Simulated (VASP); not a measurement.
# Si6NO10 (a cell with a defect) in VASP: single point with PBE

Aim: the single point of Si6NO10 (a cell with a defect) with PBE.

Everything below comes from runs of VASP 6.6.1. Logs are shortened: lines on timing, memory, paths and dates and some standing lists are left out, and cuts for length are marked.

### 1 The cell of the first run

The cell holds a defect, 17 atoms: a = 7.306 Å, b = 7.306 Å, c = 8.744 Å, α = 126.41°, β = 126.41°, γ = 38.71°.

### 2 Single point, PBE

Input file INCAR:

```
PREC = Accurate
ENCUT = 520
EDIFF = 1E-6
ISMEAR = -1
SIGMA = 0.05
LREAL = False
LASPH = True
NELM = 120
ALGO = Normal
ISIF = 2
LWAVE = False
LCHARG = True
GGA = PE
LELF = True
LVHAR = True
NBANDS = 58
NELECT = 88.0
GGA_COMPAT = False
```

Input file KPOINTS:

```
regular mesh
0
Gamma
  3 3 2
```

Input file POSCAR:

```
Si6NO10
1.0
    6.8929790000     -2.4211910000      0.0000000000
    6.8929790000      2.4211910000      0.0000000000
   -5.5006860000      0.0000000000      6.7966690000
Si O N
6 10 1
Direct
    0.4414954485      0.8887604516      0.6478179238
    0.0609420780      0.4773569746      0.8914151918
    0.5744265378      0.1016943163      0.3530286674
    0.9093148026      0.4446649670      0.1561609076
    0.9822614919      0.0312749733      0.2524951561
   -0.0324532128      1.0604114146      0.7131132912
    0.7240097304      0.1678375821      0.3234465295
    0.8789306334      0.2432476162      0.1509895509
    0.2854831873      0.8221166045      0.6676143858
    0.2873655261      0.9461152902      0.4350594387
    0.0764301988      0.7134947675      0.0853975675
    0.2099874188      0.3916934469      0.3027581599
    0.6156550754      0.8005500300      0.1746789494
    0.8033978283      0.5979997412      0.6956410559
    0.3805662572      0.1838609993      0.8351311503
    0.9677916465      0.3271870845      0.9247017914
   -0.3199672311      1.0879547379      0.5801814095
```

Potentials or basis: VASP PAW PBE potentials, release 64 (Si, O, N).

Launch:

```console
$ cat potpaw_PBE.64/Si/POTCAR potpaw_PBE.64/O/POTCAR potpaw_PBE.64/N/POTCAR > POTCAR
$ mpirun -np 1 vasp_std > vasp.out
```

OUTCAR:

```text
PREC = Accurate
   ENCUT = 520
   EDIFF = 1E-6
   ISMEAR = -1
   LREAL = False
   LASPH = True
   NELM = 120
   ISIF = 2
   GGA = PE
   NELECT = 88.0

 ion  position               nearest neighbor table
   1  0.441  0.889  0.648-  10 1.61  14 1.63  15 1.64   9 1.66   2 2.87   6 2.93   2 3.00   5 3.06

   2  0.061  0.477  0.891-  11 1.57  15 1.61  14 1.62  16 1.88   1 2.87   6 2.92   1 3.00
   3  0.574  0.102  0.353-  12 1.64   7 1.67  13 1.68  17 1.69   6 2.70   4 2.98   4 3.01
   4  0.909  0.445  0.156-  12 1.59  13 1.61   8 1.62  16 1.85   3 2.98   3 3.01
   5  0.982  0.031  0.252-   7 1.63  11 1.63  10 1.64   8 1.66   1 3.06
   6  0.968  0.060  0.713-  17 1.59   9 1.60  16 1.72   3 2.70   2 2.92   1 2.93
   7  0.724  0.168  0.323-   5 1.63   3 1.67
   8  0.879  0.243  0.151-   4 1.62   5 1.66
   9  0.285  0.822  0.668-   6 1.60   1 1.66
  10  0.287  0.946  0.435-   1 1.61   5 1.64
  11  0.076  0.713  0.085-   2 1.57   5 1.63
  12  0.210  0.392  0.303-   4 1.59   3 1.64
  13  0.616  0.801  0.175-   4 1.61   3 1.68
  14  0.803  0.598  0.696-   2 1.62   1 1.63
  15  0.381  0.184  0.835-   2 1.61   1 1.64
  16  0.968  0.327  0.925-   6 1.72   4 1.85   2 1.88
  17  0.680  0.088  0.580-   6 1.59   3 1.69

  LATTYP: Found a base centered monoclinic cell.
 ALAT       =    13.7859580000
 B/A-ratio  =     0.3512546607
 C/A-ratio  =     0.6342466785
 COS(beta)  =    -0.6291029213

  Lattice vectors:

 A1 = (   6.8929790000,  -2.4211910000,   0.0000000000)
 A2 = (   6.8929790000,   2.4211910000,   0.0000000000)
 A3 = (  -5.5006860000,   0.0000000000,   6.7966690000)

Analysis of symmetry for initial positions (statically):
=====================================================================
 Subroutine PRICEL returns:
 Original cell was already a primitive cell.

 Routine SETGRP: Setting up the symmetry group for a
 base centered monoclinic supercell.

 Subroutine GETGRP returns: Found  1 space group operations
 (whereof  1 operations were pure point group operations)
 out of a pool of  4 trial point group operations.

The static configuration has the point symmetry C_1 .

Analysis of symmetry for dynamics (positions and initial velocities):
=====================================================================
 Subroutine PRICEL returns:
 Original cell was already a primitive cell.

 Routine SETGRP: Setting up the symmetry group for a
 base centered monoclinic supercell.

 Subroutine GETGRP returns: Found  1 space group operations
 (whereof  1 operations were pure point group operations)
 out of a pool of  4 trial point group operations.
[... 115 lines left out ...]
   NELM   =    120;   NELMIN=  2; NELMDL= -5     # of ELM steps
   EDIFF  = 0.1E-05   stopping-criterion for ELM
   LREAL  =      F    real-space projection
[... 7 lines left out ...]
   TEBEG  =    0.0;   TEEND  =   0.0 temperature during run
   PSTRESS=    0.0 pullay stress
   NELECT =      88.0000    total number of electrons
   NUPDOWN=      -1.0000    fix difference up-down
   EMIN   =  10.00;   EMAX   =-10.00  energy-range for DOS
   EFERMI =   0.00;   METHOD = LEGACY
   ISMEAR =    -1;   SIGMA  =   0.05  broadening in eV -4-tet -1-fermi 0-gaus
   EFERMI_NEDOS =   21; number of points for ismear=-14 and -15
   IALGO  =     38    algorithm
   IMIX   =      4    mixing-type and parameters
     AMIX     =   0.40;   BMIX     =  1.00
     AMIX_MAG =   1.60;   BMIX_MAG =  1.00
  volume/ion in A,a.u.               =      13.34        90.06
  Fermi-wavevector in a.u.,A,eV,Ry     =   1.193938  2.256215 19.394933  1.425487
  Thomas-Fermi vector in A             =   2.329940
   LORBIT       =      0    0 simple, 1 ext, 2 COOP (PROOUT), +10 PAW based schemes
   GGA     = PE    functional components
   LHFCALC =     F    Hartree Fock is set to
   AEXX    =    0.0000 exact exchange contribution
   IVDW    =     0    specifies the selected vdW correction
   LEPSILON=     F    determine dielectric tensor
   LRPA    =     F    only Hartree local field effects (RPA)
 non-spin polarized calculation
  energy-cutoff  :      520.00
  volume of cell :      226.86
 maximum number of plane-waves:      6121
 NGX is ok and might be reduce to    54

 number of electron      87.9999999 magnetization

 Free energy of the ion-electron system (eV)
  ---------------------------------------------------
  ext. energy  EPLUGINS =         0.00000000
  ---------------------------------------------------
  free energy    TOTEN  =      -133.74043687 eV

  energy without entropy =     -133.74043687  energy(sigma->0) =     -133.74043687

 E-fermi :   3.2632     XC(G=0):  -8.9239

 val. band max:        2.0354463353   @ k =  -0.0000  -0.3333   0.5000
 cond. band min:       5.1010000552   @ k =   0.0000   0.0000   0.0000
 fundamental gap:      3.0655537198
 Fermi energy:         3.2632428270

 k-point     1 :       0.0000    0.0000    0.0000
  band No.  band energies     occupation
      1     -18.9138      2.00000
      2     -18.0356      2.00000
      3     -17.6889      2.00000
      4     -17.2803      2.00000
      5     -17.0490      2.00000
      6     -16.7170      2.00000
[... 579 lines left out ...]
     55      10.7459      0.00000
     56      10.9843      0.00000
 [bands above 56 left out]

------------------------ aborting loop because EDIFF is reached ----------------------------------------

  FORCE on cell =-STRESS in cart. coord.  units (eV):
  Direction    XX          YY          ZZ          XY          YZ          ZX
  --------------------------------------------------------------------------------------
  -------------------------------------------------------------------------------------
  Total      -13.9392917     -3.8400582     -6.9680656     -2.5694400      0.2510996      5.5059321
  in kB      -98.4439804    -27.1197865    -49.2108305    -18.1462525      1.7733504     38.8847503
  external PRESSURE =     -58.2581991 kB  Pullay stress =       0.0000000 kB

 VOLUME and BASIS-vectors are now :
 -----------------------------------------------------------------------------
  energy-cutoff  :      520.00
  volume of cell :      226.86
      direct lattice vectors                 reciprocal lattice vectors
     6.892979000 -2.421191000  0.000000000     0.072537578 -0.206509937  0.058706175
     6.892979000  2.421191000  0.000000000     0.072537578  0.206509937  0.058706175
    -5.500686000  0.000000000  6.796669000     0.000000000  0.000000000  0.147130896

 POSITION                                       TOTAL-FORCE (eV/Angst)
 -----------------------------------------------------------------------------------
      5.60598      1.08291      4.40300         0.029411     -0.042597     -0.014156
     -1.19291      1.00822      6.05865         0.013429     -0.005634      0.040905
      2.71859     -1.14458      2.39942         0.016520      0.025157      0.026190
      8.47396     -1.12501      1.06137        -0.029607      0.003667     -0.044136
      5.59739     -2.30252      1.71613         0.023729     -0.001374     -0.042344
      3.16308     -2.19635      4.84679        -0.024031      0.008239      0.006088
[... 9 lines left out ...]
      3.83977     -1.55103      6.28489        -0.002717      0.011124      0.016125
      2.10233     -1.43353      3.94330        -0.041924      0.026005     -0.036175
 -----------------------------------------------------------------------------------
    total drift:                                0.000466      0.000133     -0.000110

  FREE ENERGIE OF THE ION-ELECTRON SYSTEM (eV)
  ---------------------------------------------------
  free  energy   TOTEN  =      -133.7404368657 eV

  energy  without entropy=     -133.7404368656  energy(sigma->0) =     -133.74043687
```

OSZICAR:

```text
N       E                     dE             d eps       ncg     rms          rms(c)
DAV:   1     0.536377023049E+03    0.53638E+03   -0.45607E+04  1168   0.139E+03
DAV:   2    -0.109917155608E+03   -0.64629E+03   -0.63251E+03  1472   0.316E+02
DAV:   3    -0.150882236200E+03   -0.40965E+02   -0.40792E+02  1448   0.864E+01
DAV:   4    -0.151412551317E+03   -0.53032E+00   -0.52929E+00  1448   0.107E+01
DAV:   5    -0.151422748867E+03   -0.10198E-01   -0.10191E-01  1440   0.142E+00    0.329E+01
DAV:   6    -0.133846317626E+03    0.17576E+02   -0.72308E+01  1336   0.337E+01    0.154E+01
DAV:   7    -0.133794691202E+03    0.51626E-01   -0.26229E+00  1432   0.688E+00    0.601E+00
DAV:   8    -0.133732077937E+03    0.62613E-01   -0.19668E-01  1456   0.227E+00    0.248E+00
DAV:   9    -0.133735859227E+03   -0.37813E-02   -0.64559E-02  1472   0.149E+00    0.436E-01
DAV:  10    -0.133738558515E+03   -0.26993E-02   -0.10621E-02  1376   0.529E-01    0.304E-01
DAV:  11    -0.133739974380E+03   -0.14159E-02   -0.16025E-03  1360   0.206E-01    0.135E-01
DAV:  12    -0.133740380895E+03   -0.40652E-03   -0.39644E-04  1360   0.991E-02    0.287E-02
DAV:  13    -0.133740430307E+03   -0.49412E-04   -0.58390E-05  1424   0.405E-02    0.168E-02
DAV:  14    -0.133740434480E+03   -0.41734E-05   -0.12873E-05  1384   0.198E-02    0.693E-03
DAV:  15    -0.133740436379E+03   -0.18986E-05   -0.25672E-06  1120   0.100E-02    0.395E-03
DAV:  16    -0.133740436866E+03   -0.48700E-06   -0.10601E-06   968   0.521E-03
   1 F= -.13374044E+03 E0= -.13374044E+03  d E =-.218749E-10
```

stdout:

```text
POSCAR found type information on POSCAR SiO N
 POSCAR found :  3 types and      17 ions
 scaLAPACK will be used
 -----------------------------------------------------------------------------
|                                                                             |
|                                                                             |
|     You have a (more or less) 'large supercell' and for larger cells it     |
|     might be more efficient to use real-space projection operators.         |
|     Therefore, try LREAL= Auto in the INCAR file.                           |
|     Mind: For very accurate calculation, you might also keep the            |
|     reciprocal projection scheme (i.e. LREAL=.FALSE.).                      |
|                                                                             |
 -----------------------------------------------------------------------------

 LDA part: xc-table for (Slater+PW92), standard interpolation
 POSCAR, INCAR and KPOINTS ok, starting setup
 FFT: planning ... GRIDC
 FFT: planning ... GRID_SOFT
 FFT: planning ... GRID
 WAVECAR not read
 entering main loop
 the old and the new charge density differ
 old charge density:    89.00000 new   88.00000
    0.329E+01
```

It took 6.5 min on 1 thread of Intel Xeon 8481C, shared host; peak memory 0.52 GiB.

Results:

```
Free energy   : -133.7404 eV
Largest force : 0.061 eV/Å
```

Forces on the atoms (eV/Å):
```
Si   0.029 -0.043 -0.014
Si   0.013 -0.006  0.041
Si   0.017  0.025  0.026
Si  -0.030  0.004 -0.044
Si   0.024 -0.001 -0.042
Si  -0.024  0.008  0.006
O   -0.018 -0.006 -0.001
O   -0.009 -0.008  0.015
O    0.009 -0.028 -0.004
O    0.002  0.004 -0.003
O    0.000  0.029  0.017
O    0.013 -0.031  0.022
O    0.019  0.037  0.008
O   -0.011  0.007 -0.002
O    0.009 -0.030 -0.004
O   -0.003  0.011  0.016
N   -0.042  0.026 -0.036
```

Levels at points of the mesh, in eV from the Fermi level:
```csv
k point,band 40,band 41,band 42,band 43,band 44,band 45,band 46,band 47,band 48,band 49
"(0.00, 0.00, 0.00)",-3.09,-3.00,-2.65,-1.93,-1.36,1.84,3.34,4.63,5.62,5.81
"(0.00, 0.00, 0.50)",-3.04,-2.75,-2.70,-1.98,-1.28,2.48,3.36,4.06,5.44,6.22
```

Caveat: the k points lie up to 0.47 Å⁻¹ apart; the cell carries a net charge on a neutralising background, which shifts energy and pressure; the cell is charged against a uniform background, so pressure and absolute levels hang on convention.
